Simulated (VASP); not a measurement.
# CdF2 in VASP: notebook, part 2 of 2

VASP 6.6.1. Earlier steps stand in the parts before.

### 4 Single point, r2SCAN

The input, POSCAR:

```
CdF2
1.0
    3.5041806300      0.0000000000      0.0000000000
   -1.7520903150      3.0347094450      0.0000000000
    0.0000000000      0.0000000000     28.2548392816
Cd F
1 2
Direct
    0.0000000000      0.0000000000      0.3185295061
    0.3333333333      0.6666666667      0.3531646057
    0.6666666667      0.3333333333      0.2838944065
```

The input, INCAR.step1:

```
ALGO = Normal
DIPOL = 0.5 0.5 0.319
EDIFF = 1E-4
ENCUT = 520
GGA = PE
IDIPOL = 3
ISMEAR = -1
LASPH = T
LCHARG = F
LDIPOL = T
LREAL = F
LWAVE = T
NBANDS = 20
NELM = 100
PREC = Accurate
SIGMA = 0.02
```

The input, INCAR.step2:

```
ALGO = Normal
DIPOL = 0.5 0.5 0.319
EDIFF = 1E-6
ENCUT = 520
IDIPOL = 3
ISIF = 2
ISMEAR = -1
ISTART = 1
LASPH = T
LCHARG = F
LDIPOL = T
LMIXTAU = T
LREAL = F
LWAVE = F
METAGGA = R2SCAN
NBANDS = 20
NELM = 100
PREC = Accurate
SIGMA = 0.02
```

The input, KPOINTS:

```
k-points
0
Gamma
  12 12 1
```

Potentials or basis: VASP PAW PBE potentials, release 64 (Cd, F).

The run is started by

```sh
cat potpaw_PBE.64/Cd/POTCAR potpaw_PBE.64/F/POTCAR > POTCAR
cp INCAR.step1 INCAR
mpirun -np 1 vasp_std > vasp.out
cp INCAR.step2 INCAR
mpirun -np 1 vasp_std > vasp.out
```

OUTCAR:

```text
EDIFF = 1E-6
   ENCUT = 520
   ISIF = 2
   ISMEAR = -1
   ISTART = 1
   LASPH = T
   LREAL = F
   METAGGA = R2SCAN
   NELM = 100
   PREC = Accurate

 ion  position               nearest neighbor table
   1  0.000  0.000  0.319-   2 2.25   3 2.25   2 2.25   3 2.25   3 2.25   2 2.25
   2  0.333  0.667  0.353-   1 2.25   1 2.25   1 2.25
   3  0.667  0.333  0.284-   1 2.25   1 2.25   1 2.25

  LATTYP: Found a hexagonal cell.
 ALAT       =     3.5041806300
 C/A-ratio  =     8.0631800312

  Lattice vectors:

 A1 = (   3.5041806300,   0.0000000000,   0.0000000000)
 A2 = (  -1.7520903150,   3.0347094450,   0.0000000000)
 A3 = (   0.0000000000,   0.0000000000,  28.2548392816)

Analysis of symmetry for initial positions (statically):
=====================================================================
 Subroutine PRICEL returns:
 Original cell was already a primitive cell.

 Routine SETGRP: Setting up the symmetry group for a
 hexagonal supercell.

 Subroutine GETGRP returns: Found 12 space group operations
 (whereof  6 operations were pure point group operations)
 out of a pool of 24 trial point group operations.

The static configuration has the point symmetry C_3v.
 The point group associated with its full space group is D_3d.

Analysis of symmetry for dynamics (positions and initial velocities):
=====================================================================
 Subroutine PRICEL returns:
 Original cell was already a primitive cell.

 Routine SETGRP: Setting up the symmetry group for a
 hexagonal supercell.

 Subroutine GETGRP returns: Found 12 space group operations
 (whereof  6 operations were pure point group operations)
 out of a pool of 24 trial point group operations.

The dynamic configuration has the point symmetry C_3v.
 The point group associated with its full space group is D_3d.

 Subroutine INISYM returns: Found 12 space group operations
 (whereof  6 operations are pure point group operations),
 and found     1 'primitive' translations

----------------------------------------------------------------------------------------

                                     Primitive cell

  volume of cell :     300.4668

  direct lattice vectors                    reciprocal lattice vectors
     3.504180630  0.000000000  0.000000000     0.285373417  0.164760419  0.000000000
    -1.752090315  3.034709445  0.000000000     0.000000000  0.329520838  0.000000000
     0.000000000  0.000000000 28.254839282     0.000000000  0.000000000  0.035392167

  length of vectors
     3.504180630  3.504180630 28.254839282     0.329520838  0.329520838  0.035392167

  position of ions in fractional coordinates (direct lattice)
     0.000000000  0.000000000  0.318529506
     0.333333333  0.666666667  0.353164606
     0.666666667  0.333333333  0.283894406

  ion indices of the primitive-cell ions
   primitive index   ion index
                 1           1
                 2           2
                 3           3

----------------------------------------------------------------------------------------
[... 26 lines left out ...]
            Coordinates               Weight
  0.000000  0.000000  0.000000      1.000000
  0.083333  0.000000  0.000000      6.000000
  0.166667  0.000000  0.000000      6.000000
  0.250000  0.000000  0.000000      6.000000
  0.333333 -0.000000  0.000000      6.000000
  0.416667  0.000000  0.000000      6.000000
[... 11 lines left out ...]
  0.333333  0.250000  0.000000     12.000000
  0.333333  0.333333  0.000000      2.000000
   k-points           NKPTS =     19   k-points in BZ     NKDIM =     19   number of bands    NBANDS=     20
   number of dos      NEDOS =    301   number of ions     NIONS =      3
   total plane-waves  NPLWV = 164640
   dimension x,y,z NGX =    28 NGY =   28 NGZ =  210
   dimension x,y,z NGXF=    56 NGYF=   56 NGZF=  420
   ions per type =               1   2
   NGX,Y,Z   is equivalent  to a cutoff of  13.28, 13.28, 12.36 a.u.
   NGXF,Y,Z  is equivalent  to a cutoff of  26.57, 26.57, 24.71 a.u.
 SYSTEM =  unknown system
   PREC   = accura    normal or accurate (medium, high low for compatibility)
   ISTART =      1    job   : 0-new  1-cont  2-samecut
   ICHARG =      0    charge: 1-file 2-atom 10-const
   ISPIN  =      1    spin polarized calculation?
   LNONCOLLINEAR =      F non collinear calculations
   LSORBIT =      F    spin-orbit coupling
   LASPH  =      T    aspherical Exc in radial PAW
   ENCUT  =  520.0 eV  38.22 Ry    6.18 a.u.   6.52  6.52 52.54*2*pi/ulx,y,z
   NELM   =    100;   NELMIN=  2; NELMDL=  0     # of ELM steps
   EDIFF  = 0.1E-05   stopping-criterion for ELM
   LREAL  =      F    real-space projection
   EDIFFG = 0.1E-04   stopping-criterion for IOM
   NSW    =      0    number of steps for IOM
   IBRION =     -1    ionic relax: 0-MD 1-quasi-New 2-CG
   NFREE  =      0    steps in history (QN), initial steepest desc. (CG)
   ISIF   =      2    stress and relaxation
   ISYM   =      2    0-nonsym 1-usesym 2-fastsym
   POTIM  = 0.5000    time-step for ionic-motion
   TEBEG  =    0.0;   TEEND  =   0.0 temperature during run
   PSTRESS=    0.0 pullay stress
   NELECT =      26.0000    total number of electrons
   NUPDOWN=      -1.0000    fix difference up-down
   EMIN   =  10.00;   EMAX   =-10.00  energy-range for DOS
   EFERMI =   0.00;   METHOD = LEGACY
   ISMEAR =    -1;   SIGMA  =   0.02  broadening in eV -4-tet -1-fermi 0-gaus
   EFERMI_NEDOS =   21; number of points for ismear=-14 and -15
   IALGO  =     38    algorithm
   IMIX   =      4    mixing-type and parameters
     AMIX     =   0.40;   BMIX     =  1.00
     AMIX_MAG =   1.60;   BMIX_MAG =  1.00
  volume/ion in A,a.u.               =     100.16       675.88
  Fermi-wavevector in a.u.,A,eV,Ry     =   0.724103  1.368357  7.133881  0.524325
  Thomas-Fermi vector in A             =   1.814488
   LORBIT       =      0    0 simple, 1 ext, 2 COOP (PROOUT), +10 PAW based schemes
   METAGGA = R2SCAN    functional components
   LHFCALC =     F    Hartree Fock is set to
   AEXX    =    0.0000 exact exchange contribution
   IVDW    =     0    specifies the selected vdW correction
   LEPSILON=     F    determine dielectric tensor
   LRPA    =     F    only Hartree local field effects (RPA)
 non-spin polarized calculation
  energy-cutoff  :      520.00
  volume of cell :      300.47
 maximum number of plane-waves:      8205
 NGX is ok and might be reduce to    28
   NGX = 13   NGY = 13   NGZ =105

 dipolmoment           0.000000      0.000000     -0.000000 electrons x Angstroem

 number of electron      25.9999990 magnetization

 dipolmoment           0.000000      0.000000      0.000002 electrons x Angstroem

 Free energy of the ion-electron system (eV)
  ---------------------------------------------------
  ext. energy  EPLUGINS =         0.00000000
  ---------------------------------------------------
  free energy    TOTEN  =       -33.25661760 eV

  energy without entropy =      -33.25661760  energy(sigma->0) =      -33.25661760

 E-fermi :  -7.6970     XC(G=0):  -1.6906

 val. band max:       -8.1498881675   @ k =   0.0000   0.0000   0.0000
 cond. band min:      -3.5595311601   @ k =   0.0000   0.0000   0.0000
 fundamental gap:      4.5903570074
 Fermi energy:        -7.6970339687

 k-point     1 :       0.0000    0.0000    0.0000
  band No.  band energies     occupation
      1     -29.7246      2.00000
      2     -29.2331      2.00000
      3     -13.7842      2.00000
      4     -13.7842      2.00000
      5     -13.2980      2.00000
      6     -12.6318      2.00000
[... 426 lines left out ...]
     19       6.0578      0.00000
     20       6.1637      0.00000

------------------------ aborting loop because EDIFF is reached ----------------------------------------

 vacuum level on the upper side and lower side of the slab       (xc-potential included)        -0.000        -0.000

  FORCE on cell =-STRESS in cart. coord.  units (eV):
  Direction    XX          YY          ZZ          XY          YZ          ZX
  --------------------------------------------------------------------------------------
  -------------------------------------------------------------------------------------
  Total        0.3627912      0.3627912      0.0977988      0.0000000      0.0000000      0.0000000
  in kB        1.9345095      1.9345095      0.5214920      0.0000000      0.0000000      0.0000000
  external PRESSURE =       1.4635037 kB  Pullay stress =       0.0000000 kB

 VOLUME and BASIS-vectors are now :
 -----------------------------------------------------------------------------
  energy-cutoff  :      520.00
  volume of cell :      300.47
      direct lattice vectors                 reciprocal lattice vectors
     3.504180630  0.000000000  0.000000000     0.285373417  0.164760419  0.000000000
    -1.752090315  3.034709445  0.000000000     0.000000000  0.329520838  0.000000000
     0.000000000  0.000000000 28.254839282     0.000000000  0.000000000  0.035392167

 POSITION                                       TOTAL-FORCE (eV/Angst)
 -----------------------------------------------------------------------------------
      0.00000      0.00000      9.00000         0.000000      0.000000      0.000000
     -0.00000      2.02314      9.97861         0.000000     -0.000000      0.093667
      1.75209      1.01157      8.02139        -0.000000      0.000000     -0.093667
 -----------------------------------------------------------------------------------
    total drift:                                0.000001     -0.000000     -0.000313

  FREE ENERGIE OF THE ION-ELECTRON SYSTEM (eV)
  ---------------------------------------------------
  free  energy   TOTEN  =       -33.2566176017 eV

  energy  without entropy=      -33.2566176016  energy(sigma->0) =      -33.25661760

 vacuum level on the upper side and lower side of the slab         0.941         0.942
```

It took 8.6 min on 1 thread of Oxide Virtual Turin-like, shared host; peak memory 0.46 GiB.

Results:

* Free energy: -33.2566 eV
* Largest force: 0.094 eV/Å
* Band gap on the k mesh: 4.59 eV

Forces on the atoms (eV/Å):
```
Cd   0.000  0.000  0.000
F    0.000  0.000  0.094
F    0.000  0.000 -0.094
```

Caveat: the PAW data sets were made with another functional, which shifts forces and pressure a little.

### 5 Single point, r2SCAN

POSCAR is that of step 4.

The input, INCAR.step1:

```
SYSTEM = CdF2
PREC     = Accurate       ! precision mode
ENCUT    = 520            ! plane-wave cutoff, eV
ISMEAR   = 0              ! smearing method
SIGMA    = 0.01           ! smearing width, eV
LREAL    = .FALSE.        ! projectors in reciprocal space
LASPH    = .TRUE.         ! aspherical terms in the spheres
NELM     = 100            ! most SCF steps
LDIPOL   = .TRUE.       
IDIPOL   = 3            
DIPOL    = 0.5 0.5 0.319
NBANDS   = 20             ! bands
GGA      = PE             ! functional
ALGO     = Normal         ! electronic algorithm
EDIFF    = 1E-4           ! SCF threshold, eV
LWAVE    = .TRUE.         ! write WAVECAR
LCHARG   = .FALSE.        ! write CHGCAR
```

The input, INCAR.step2:

```
SYSTEM = CdF2
PREC     = Accurate       ! precision mode
ENCUT    = 520            ! plane-wave cutoff, eV
EDIFF    = 1E-6           ! SCF threshold, eV
ISMEAR   = 0              ! smearing method
SIGMA    = 0.01           ! smearing width, eV
LREAL    = .FALSE.        ! projectors in reciprocal space
LASPH    = .TRUE.         ! aspherical terms in the spheres
NELM     = 100            ! most SCF steps
ALGO     = Normal         ! electronic algorithm
ISIF     = 2              ! what is computed and relaxed
LWAVE    = .FALSE.        ! write WAVECAR
LCHARG   = .TRUE.         ! write CHGCAR
LDIPOL   = .TRUE.       
IDIPOL   = 3            
DIPOL    = 0.5 0.5 0.319
METAGGA  = R2SCAN         ! meta-GGA
LMIXTAU  = .TRUE.       
LELF     = .TRUE.         ! ELF
LVHAR    = .TRUE.       
LVACPOTAV= .TRUE.       
NBANDS   = 20             ! bands
ISTART   = 1
```

The input, KPOINTS:

```
Automatic mesh
0
G
  12 12 1
  0 0 0
```

The run is started by

```sh
cat potpaw_PBE.64/Cd/POTCAR potpaw_PBE.64/F/POTCAR > POTCAR
cp INCAR.step1 INCAR
mpirun -np 1 vasp_std > vasp.out
cp INCAR.step2 INCAR
mpirun -np 1 vasp_std > vasp.out
```

Wall time 12 min (1 thread of Oxide Virtual Turin-like, shared host); peak memory 0.46 GiB.

It converged, with:

```
Free energy            : -33.2566 eV
Largest force          : 0.094 eV/Å
Band gap on the k mesh : 4.59 eV
```

Forces on the atoms (eV/Å):
```
Cd   0.000  0.000  0.000
F    0.000  0.000  0.094
F    0.000  0.000 -0.094
```

Levels at points of the mesh, in eV from the valence-band top:
```tsv
k point	band 9	band 10	band 11	band 12	band 13	band 14	band 15	band 16	band 17	band 18
(0.00, 0.00, 0.00)	-1.34	-1.34	-1.02	0.00	0.00	4.59	8.01	9.11	9.34	9.46
(0.50, 0.00, 0.00)	-2.55	-2.12	-1.20	-0.42	-0.04	8.42	10.22	11.34	12.61	13.17
```

Caveat: the PAW data sets were made with another functional, which shifts forces and pressure a little.

### 6 Overview

| level | potentials or basis | cell | smearing | gap on the mesh (eV) | largest force (eV/Å) |
| --- | --- | --- | --- | --- | --- |
| LDA | VASP PAW LDA potentials, release 64 (Cd, F) | a = 3.504, b = 3.504, c = 28.255 Å, angles 90.0, 90.0, 120.0°, 3 atoms, atomic positions A | gaussian 0.01 eV | 3.73 | 0.22 |
| PBE | VASP PAW PBE potentials, release 64 (Cd, F) | a = 3.553, b = 3.553, c = 28.255 Å, angles 90.0, 90.0, 120.0°, 3 atoms, atomic positions B | fermi-dirac 0.02 eV | 3.84 | 0.07 |
| r2SCAN | VASP PAW PBE potentials, release 64 (Cd, F) | a = 3.504, b = 3.504, c = 28.255 Å, angles 90.0, 90.0, 120.0°, 3 atoms, atomic positions A | fermi-dirac 0.02 eV | 4.59 | 0.09 |
| r2SCAN | VASP PAW PBE potentials, release 64 (Cd, F) | a = 3.504, b = 3.504, c = 28.255 Å, angles 90.0, 90.0, 120.0°, 3 atoms, atomic positions A | gaussian 0.01 eV | 4.59 | 0.09 |

Alike in all rows: task single point; no spin polarisation; k mesh 12 × 12 × 1; cutoff (eV) 520.

Caveats: the PAW data sets were made with another functional, which shifts forces and pressure a little (at least some runs).

Absolute energies hang on the potentials; compare differences alone.
